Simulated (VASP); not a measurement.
# In3B2H3 (P6/mmm) in VASP: notebook

In3B2H3 is run at these levels: PBE; tasks: single point, relaxation of cell and atoms.

Program: VASP 6.6.1. These are calculated values, not measurements. Logs are shortened: lines on timing, memory, paths and dates and some standing lists are left out, and cuts for length are marked.

## Step 1: The cell of the first run

It takes space group P6/mmm (No. 191, hexagonal). Conventional cell: a = 4.071 Å, b = 4.071 Å, c = 9.371 Å, α = 90.00°, β = 90.00°, γ = 120.00°. Within 3.3 Å of In (site symmetry 6mm) lie 6 H at 2.48 Å and 2 In at 2.82 to 3.27 Å. Within 3.1 Å of In (site symmetry 6/mmm) lie 6 B at 2.35 Å. B (site symmetry -6m2) has 3 In at 2.35 Å and 3 B at 2.35 Å within 3.1 Å. Within 2.7 Å of H (site symmetry mmm) lie 4 H at 2.04 Å and 4 In at 2.48 Å.

The cell was generated, and may not be a known phase.

## Step 2: Single point, PBE

Contents of INCAR:

```
SYSTEM = In3B2H3
PREC = Accurate
ENCUT = 500
EDIFF = 1E-6
ISMEAR = 0
SIGMA = 0.15
LREAL = .False.
LASPH = .True.
NELM = 120
ALGO = Normal
ISIF = 2
LWAVE = .False.
LCHARG = .True.
GGA = PE
LELF = .True.
LVHAR = .True.
NBANDS = 34
GGA_COMPAT = .False.
```

Contents of KPOINTS:

```
Automatic mesh
0
Gamma
  4 4 2
  0 0 0
```

Contents of POSCAR:

```
In3B2H3
1.0
    4.0708017008      0.0000000030      0.0000000000
   -2.0354008530      3.5254176852      0.0000000000
    0.0000000000      0.0000000000      9.3705163382
In B H
3 2 3
Direct
    0.0000000000      0.0000000000      0.8493172103
    0.0000000000      0.0000000000      0.1506827897
    0.0000000000      0.0000000000      0.5000000000
    0.3333333333      0.6666666667      0.5000042932
    0.6666666667      0.3333333333      0.4999957068
    0.5000000000      0.0000000000      0.0000000000
    0.0000000000      0.5000000000      0.0000000000
    0.5000000000      0.5000000000      0.0000000000
```

Potentials or basis: VASP PAW PBE potentials, release 64 (In_d, B, H).

On the command line:

```bash
cat potpaw_PBE.64/In_d/POTCAR potpaw_PBE.64/B/POTCAR potpaw_PBE.64/H/POTCAR > POTCAR
mpirun -np 1 vasp_std > vasp.out
```

OUTCAR:

```text
SYSTEM = In3B2H3
   PREC = Accurate
   ENCUT = 500
   EDIFF = 1E-6
   ISMEAR = 0
   LREAL = .False.
   LASPH = .True.
   NELM = 120
   ISIF = 2
   GGA = PE

 ion  position               nearest neighbor table
   1  0.000  0.000  0.849-   2 2.82   3 3.27
   2  0.000  0.000  0.151-   1 2.82   3 3.27
   3  0.000  0.000  0.500-   4 2.35   5 2.35   5 2.35   4 2.35   5 2.35   4 2.35   1 3.27   2 3.27

   4  0.333  0.667  0.500-   3 2.35   3 2.35   3 2.35
   5  0.667  0.333  0.500-   3 2.35   3 2.35   3 2.35
   6  0.500  0.000  0.000-
   7  0.000  0.500  0.000-
   8  0.500  0.500  0.000-

  LATTYP: Found a hexagonal cell.
 ALAT       =     4.0708017008
 C/A-ratio  =     2.3018847458

  Lattice vectors:

 A1 = (   4.0708017008,   0.0000000030,   0.0000000000)
 A2 = (  -2.0354008530,   3.5254176852,   0.0000000000)
 A3 = (   0.0000000000,   0.0000000000,   9.3705163382)

Analysis of symmetry for initial positions (statically):
=====================================================================
 Subroutine PRICEL returns:
 Original cell was already a primitive cell.

 Routine SETGRP: Setting up the symmetry group for a
 hexagonal supercell.

 Subroutine GETGRP returns: Found 12 space group operations
 (whereof 12 operations were pure point group operations)
 out of a pool of 24 trial point group operations.

The static configuration has the point symmetry D_3d.

Analysis of symmetry for dynamics (positions and initial velocities):
=====================================================================
 Subroutine PRICEL returns:
 Original cell was already a primitive cell.

 Routine SETGRP: Setting up the symmetry group for a
 hexagonal supercell.

 Subroutine GETGRP returns: Found 12 space group operations
 (whereof 12 operations were pure point group operations)
 out of a pool of 24 trial point group operations.

The dynamic configuration has the point symmetry D_3d.

 Subroutine INISYM returns: Found 12 space group operations
 (whereof 12 operations are pure point group operations),
 and found     1 'primitive' translations

----------------------------------------------------------------------------------------

                                     Primitive cell

  volume of cell :     134.4789

  direct lattice vectors                    reciprocal lattice vectors
     4.070801701  0.000000003  0.000000000     0.245651858  0.141827166  0.000000000
    -2.035400853  3.525417685  0.000000000    -0.000000000  0.283654332  0.000000000
     0.000000000  0.000000000  9.370516338     0.000000000  0.000000000  0.106717705

  length of vectors
     4.070801701  4.070801701  9.370516338     0.283654332  0.283654332  0.106717705

  position of ions in fractional coordinates (direct lattice)
     0.000000000  0.000000000  0.849317210
     0.000000000  0.000000000  0.150682790
     0.000000000  0.000000000  0.500000000
     0.333333333  0.666666667  0.500004293
     0.666666667  0.333333333  0.499995707
     0.500000000  0.000000000  0.000000000
     0.000000000  0.500000000  0.000000000
     0.500000000  0.500000000  0.000000000

  ion indices of the primitive-cell ions
   primitive index   ion index
                 1           1
                 2           2
                 3           3
                 4           4
                 5           5
                 6           6
                 7           7
                 8           8

----------------------------------------------------------------------------------------

 KPOINTS: Automatic mesh

Automatic generation of k-mesh.
 Grid dimensions read from file:
 generate k-points for:    4    4    2

 Generating k-lattice:

  Cartesian coordinates                     Fractional coordinates (reciprocal lattice)
     0.061412964  0.035456792  0.000000000     0.250000000  0.000000000  0.000000000
    -0.000000000  0.070913583  0.000000000     0.000000000  0.250000000  0.000000000
     0.000000000  0.000000000  0.053358853     0.000000000  0.000000000  0.500000000

  Length of vectors
     0.070913583  0.070913583  0.053358853

  Shift w.r.t. Gamma in fractional coordinates (k-lattice)
     0.000000000  0.000000000  0.000000000

 Subroutine IBZKPT returns following result:
 ===========================================

 Found      8 irreducible k-points:

 Following reciprocal coordinates:
            Coordinates               Weight
  0.000000  0.000000  0.000000      1.000000
  0.250000  0.000000  0.000000      6.000000
  0.500000  0.000000  0.000000      3.000000
  0.250000  0.250000  0.000000      6.000000
  0.000000  0.000000  0.500000      1.000000
  0.250000  0.000000  0.500000      6.000000
  0.500000  0.000000  0.500000      3.000000
  0.250000  0.250000  0.500000      6.000000
   k-points           NKPTS =      8   k-points in BZ     NKDIM =      8   number of bands    NBANDS=     34
   number of dos      NEDOS =    301   number of ions     NIONS =      8
   total plane-waves  NPLWV =  63000
   dimension x,y,z NGX =    30 NGY =   30 NGZ =   70
   dimension x,y,z NGXF=    60 NGYF=   60 NGZF=  140
   ions per type =               3   2   3
   NGX,Y,Z   is equivalent  to a cutoff of  12.25, 12.25, 12.42 a.u.
   NGXF,Y,Z  is equivalent  to a cutoff of  24.50, 24.50, 24.84 a.u.
 SYSTEM =  In3B2H3
   PREC   = accura    normal or accurate (medium, high low for compatibility)
   ISTART =      0    job   : 0-new  1-cont  2-samecut
   ICHARG =      2    charge: 1-file 2-atom 10-const
   ISPIN  =      1    spin polarized calculation?
   LNONCOLLINEAR =      F non collinear calculations
   LSORBIT =      F    spin-orbit coupling
   LASPH  =      T    aspherical Exc in radial PAW
   ENCUT  =  500.0 eV  36.75 Ry    6.06 a.u.   7.42  7.42 17.08*2*pi/ulx,y,z
   NELM   =    120;   NELMIN=  2; NELMDL= -5     # of ELM steps
   EDIFF  = 0.1E-05   stopping-criterion for ELM
   LREAL  =      F    real-space projection
   EDIFFG = 0.1E-04   stopping-criterion for IOM
   NSW    =      0    number of steps for IOM
   IBRION =     -1    ionic relax: 0-MD 1-quasi-New 2-CG
   NFREE  =      0    steps in history (QN), initial steepest desc. (CG)
   ISIF   =      2    stress and relaxation
   ISYM   =      2    0-nonsym 1-usesym 2-fastsym
   POTIM  = 0.5000    time-step for ionic-motion
   TEBEG  =    0.0;   TEEND  =   0.0 temperature during run
   PSTRESS=    0.0 pullay stress
   NELECT =      48.0000    total number of electrons
   NUPDOWN=      -1.0000    fix difference up-down
   EMIN   =  10.00;   EMAX   =-10.00  energy-range for DOS
   EFERMI =   0.00;   METHOD = LEGACY
   ISMEAR =     0;   SIGMA  =   0.15  broadening in eV -4-tet -1-fermi 0-gaus
   EFERMI_NEDOS =   21; number of points for ismear=-14 and -15
   IALGO  =     38    algorithm
   IMIX   =      4    mixing-type and parameters
     AMIX     =   0.40;   BMIX     =  1.00
     AMIX_MAG =   1.60;   BMIX_MAG =  1.00
  volume/ion in A,a.u.               =      16.81       113.44
  Fermi-wavevector in a.u.,A,eV,Ry     =   1.161281  2.194502 18.348449  1.348573
  Thomas-Fermi vector in A             =   2.297854
   LORBIT       =      0    0 simple, 1 ext, 2 COOP (PROOUT), +10 PAW based schemes
   GGA     = PE    functional components
   LHFCALC =     F    Hartree Fock is set to
   AEXX    =    0.0000 exact exchange contribution
   IVDW    =     0    specifies the selected vdW correction
   LEPSILON=     F    determine dielectric tensor
   LRPA    =     F    only Hartree local field effects (RPA)
 non-spin polarized calculation
 Gauss-broadening in eV      SIGMA  =   0.15
  energy-cutoff  :      500.00
  volume of cell :      134.48
 maximum number of plane-waves:      3466
 NGX is ok and might be reduce to    30

 number of electron      48.0000029 magnetization

 Free energy of the ion-electron system (eV)
  ---------------------------------------------------
  ext. energy  EPLUGINS =         0.00000000
  ---------------------------------------------------
  free energy    TOTEN  =       -21.37152920 eV

  energy without entropy =      -21.33597749  energy(sigma->0) =      -21.35375334

 E-fermi :   4.2587     XC(G=0):  -9.1763

 val. band max:        4.1231179720   @ k =   0.0000   0.0000   0.5000
 cond. band min:       4.2657901392   @ k =   0.0000   0.0000   0.0000
 fundamental gap:      0.1426721672
 Fermi energy:         4.2586814668

 k-point     1 :       0.0000    0.0000    0.0000
  band No.  band energies     occupation
      1     -10.7780      2.00000
      2     -10.6187      2.00000
      3     -10.6187      2.00000
      4     -10.5464      2.00000
      5     -10.3752      2.00000
      6     -10.3752      2.00000
[... 26 lines left out ...]
     33       8.6982      0.00000
     34      10.3558      0.00000

 k-point     2 :       0.2500    0.0000    0.0000
  band No.  band energies     occupation
      1     -10.7332      2.00000
      2     -10.6195      2.00000
      3     -10.5340      2.00000
      4     -10.4973      2.00000
      5     -10.4029      2.00000
      6     -10.3801      2.00000
[... 26 lines left out ...]
     33       9.5000      0.00000
     34       9.5803      0.00000

 k-point     3 :       0.5000    0.0000    0.0000
  band No.  band energies     occupation
      1     -10.7236      2.00000
      2     -10.6134      2.00000
      3     -10.4456      2.00000
      4     -10.4299      2.00000
      5     -10.4249      2.00000
      6     -10.4035      2.00000
[... 26 lines left out ...]
     33      10.3442      0.00000
     34      10.4579      0.00000
[... 112 lines left out ...]
 k-point     7 :       0.5000    0.0000    0.5000
  band No.  band energies     occupation
      1     -10.6990      2.00000
      2     -10.5735      2.00000
      3     -10.5135      2.00000
      4     -10.4630      2.00000
      5     -10.4456      2.00000
      6     -10.4105      2.00000
[... 26 lines left out ...]
     33       9.8580      0.00000
     34      10.0801      0.00000

 k-point     8 :       0.2500    0.2500    0.5000
  band No.  band energies     occupation
      1     -10.6047      2.00000
      2     -10.5836      2.00000
      3     -10.5730      2.00000
      4     -10.4744      2.00000
      5     -10.4501      2.00000
      6     -10.4238      2.00000
[... 26 lines left out ...]
     33       9.5091      0.00000
     34      10.2848      0.00000

------------------------ aborting loop because EDIFF is reached ----------------------------------------

  FORCE on cell =-STRESS in cart. coord.  units (eV):
  Direction    XX          YY          ZZ          XY          YZ          ZX
  --------------------------------------------------------------------------------------
  -------------------------------------------------------------------------------------
  Total       -0.2050737     -0.2050737     -0.0695379      0.0000000     -0.0000000     -0.0000000
  in kB       -2.4432422     -2.4432422     -0.8284725      0.0000000     -0.0000000     -0.0000000
  external PRESSURE =      -1.9049857 kB  Pullay stress =       0.0000000 kB

 VOLUME and BASIS-vectors are now :
 -----------------------------------------------------------------------------
  energy-cutoff  :      500.00
  volume of cell :      134.48
      direct lattice vectors                 reciprocal lattice vectors
     4.070801701  0.000000003  0.000000000     0.245651858  0.141827166  0.000000000
    -2.035400853  3.525417685  0.000000000    -0.000000000  0.283654332  0.000000000
     0.000000000  0.000000000  9.370516338     0.000000000  0.000000000  0.106717705

 POSITION                                       TOTAL-FORCE (eV/Angst)
 -----------------------------------------------------------------------------------
      0.00000      0.00000      7.95854        -0.000000     -0.000000     -0.028477
      0.00000      0.00000      1.41198         0.000000      0.000000      0.028477
      0.00000      0.00000      4.68526         0.000000      0.000000      0.000000
     -0.00000      2.35028      4.68530         0.000000     -0.000000     -0.000093
      2.03540      1.17514      4.68522        -0.000000      0.000000      0.000093
      2.03540      0.00000      0.00000         0.000000      0.000000      0.000000
     -1.01770      1.76271      0.00000         0.000000      0.000000      0.000000
      1.01770      1.76271      0.00000         0.000000      0.000000      0.000000
 -----------------------------------------------------------------------------------
    total drift:                                0.000000      0.000000      0.000000

  FREE ENERGIE OF THE ION-ELECTRON SYSTEM (eV)
  ---------------------------------------------------
  free  energy   TOTEN  =       -21.3715291980 eV

  energy  without entropy=      -21.3359774873  energy(sigma->0) =      -21.35375334
```

Wall time 94 s (1 thread of Intel Xeon 8259CL, shared host); peak memory 0.24 GiB.

Results:

| Item | Value |
| --- | --- |
| Free energy | -21.3715 eV |
| Pressure | -0.2 GPa |
| Largest force | 0.028 eV/Å |
| Band gap on the k mesh | zero (bands 24 and 25 overlap by 1.19 eV) |

Forces in eV/Å, atoms in the order of the input:
```
In   0.000  0.000 -0.028
In   0.000  0.000  0.028
In   0.000  0.000  0.000
B    0.000  0.000  0.000
B    0.000  0.000  0.000
H    0.000  0.000  0.000
H    0.000  0.000  0.000
H    0.000  0.000  0.000
```

Stress tensor (GPa, compression positive):
```
-0.24  0.00  0.00
 0.00 -0.24  0.00
 0.00  0.00 -0.08
```

Caveat: the k points lie up to 0.45 Å⁻¹ apart, too coarse for converged energies and pressures of a metal; spin-orbit coupling is left out, which moves the levels of the heavy elements.

## Step 3: Relaxation of cell and atoms, PBE

This run uses another cell than the first one, of 16.93 Å³/atom.

Contents of INCAR:

```
SYSTEM = In3B2H3
PREC = Accurate ; ENCUT = 500
EDIFF = 1E-7 ; ISMEAR = 0
SIGMA = 0.15 ; LREAL = .False.
LASPH = .True. ; NELM = 120
ALGO = Normal ; ISIF = 3
LWAVE = .False. ; LCHARG = .False.
GGA = PE ; IBRION = 2
NSW = 36 ; EDIFFG = -0.08
GGA_COMPAT = .False. ; NELMIN = 4
```

Contents of KPOINTS:

```
regular mesh
0
Gamma
  2 2 3
  0 0 0
```

Contents of POSCAR:

```
In3B2H3
1.0
    6.1843743800      0.0000000000      0.0000000000
   -3.0921871900      5.3558253200      0.0000000000
    0.0000000000      0.0000000000      4.0890400200
In B H
3 2 3
Direct
    0.5000000000      0.0000000000      0.5000000000
    0.0000000000      0.5000000000      0.5000000000
    0.5000000000      0.5000000000      0.5000000000
    0.3333333300      0.6666666700      0.5000000000
    0.6666666700      0.3333333300      0.5000000000
    0.5000000000      0.0000000000      0.0000000000
    0.0000000000      0.5000000000      0.0000000000
    0.5000000000      0.5000000000      0.0000000000
```

Potentials or basis: VASP PAW PBE potentials, release 64 (In_d, B, H).

On the command line:

```bash
cat potpaw_PBE.64/In_d/POTCAR potpaw_PBE.64/B/POTCAR potpaw_PBE.64/H/POTCAR > POTCAR
mpirun -np 1 vasp_std > vasp.out
```

Run time: 6.3 min. Hardware: 1 thread of Intel Xeon 8259CL, shared host; peak memory 0.26 GiB.

The run converged. Its results:

- Free energy: -23.2685 eV
- Relaxed volume: 25.44 Å³/atom
- Relaxed cell: a = 7.740 Å, b = 7.740 Å, c = 3.923 Å, α = 90.00°, β = 90.00°, γ = 120.00°
- Space group after relaxing (to 0.1 Å): P6/mmm (No. 191)
- Energy gained by relaxing: 1161.0 meV/atom
- Ionic steps: 10
- Pressure after relaxing: 0.1 GPa
- Band gap on the k mesh: zero (bands 24 and 25 overlap by 1.02 eV)

Step by step:
| step | energy change (eV) | largest force (eV/Å) | pressure (GPa) | volume (Å³) |
| --- | --- | --- | --- | --- |
| 1 | 0.0000 | 0.0000 | 42.74 | 135.44 |
| 2 | -8.8115 | 0.0000 | -3.73 | 239.28 |
| 3 | -9.1581 | 0.0000 | 0.73 | 203.30 |
| 4 | -9.1993 | 0.0000 | -1.06 | 213.54 |
| 5 | -9.2022 | 0.0000 | -0.74 | 211.52 |
| 6 | -9.2007 | 0.0000 | -0.46 | 209.82 |
| 7 | -9.2426 | 0.0000 | -0.14 | 206.73 |
| 8 | -9.2766 | 0.0000 | 0.41 | 202.04 |
| 9 | -9.2781 | 0.0000 | 0.61 | 200.70 |
| 10 | -9.2879 | 0.0000 | 0.11 | 203.56 |

Final structure:
```yaml
crystal:
  lattice:
    - [7.74049, 0.00000, 0.00000]
    - [-3.87024, 6.70346, 0.00000]
    - [0.00000, 0.00000, 3.92300]
  atoms:
    - { symbol: In, position: [0.50000, 0.00000, 0.50000] }
    - { symbol: In, position: [0.00000, 0.50000, 0.50000] }
    - { symbol: In, position: [0.50000, 0.50000, 0.50000] }
    - { symbol: B, position: [0.33333, 0.66667, 0.50000] }
    - { symbol: B, position: [0.66667, 0.33333, 0.50000] }
    - { symbol: H, position: [0.50000, 0.00000, 0.00000] }
    - { symbol: H, position: [0.00000, 0.50000, 0.00000] }
    - { symbol: H, position: [0.50000, 0.50000, 0.00000] }
```

Levels at points of the mesh, in eV from the Fermi level:
| k point | band 20 | band 21 | band 22 | band 23 | band 24 | band 25 | band 26 | band 27 | band 28 | band 29 |
| --- | --- | --- | --- | --- | --- | --- | --- | --- | --- | --- |
| (0.00, 0.00, 0.00) | -2.64 | -2.64 | -1.77 | 0.02 | 0.84 | 0.84 | 1.22 | 1.22 | 1.55 | 2.02 |
| (0.50, 0.00, 0.00) | -4.00 | -2.07 | -0.95 | -0.23 | -0.13 | 0.40 | 0.87 | 1.38 | 2.03 | 2.41 |

Caveat: the k points lie up to 0.53 Å⁻¹ apart in the final cell, too coarse for converged energies and pressures of a metal; the volume moved by over 15 % at a fixed basis, so the end points are rough; spin-orbit coupling is left out, which moves the levels of the heavy elements.

(Part 1 of 2 ends here.)

The gap in the log of VASP goes by the Fermi energy; the results here count the filled bands.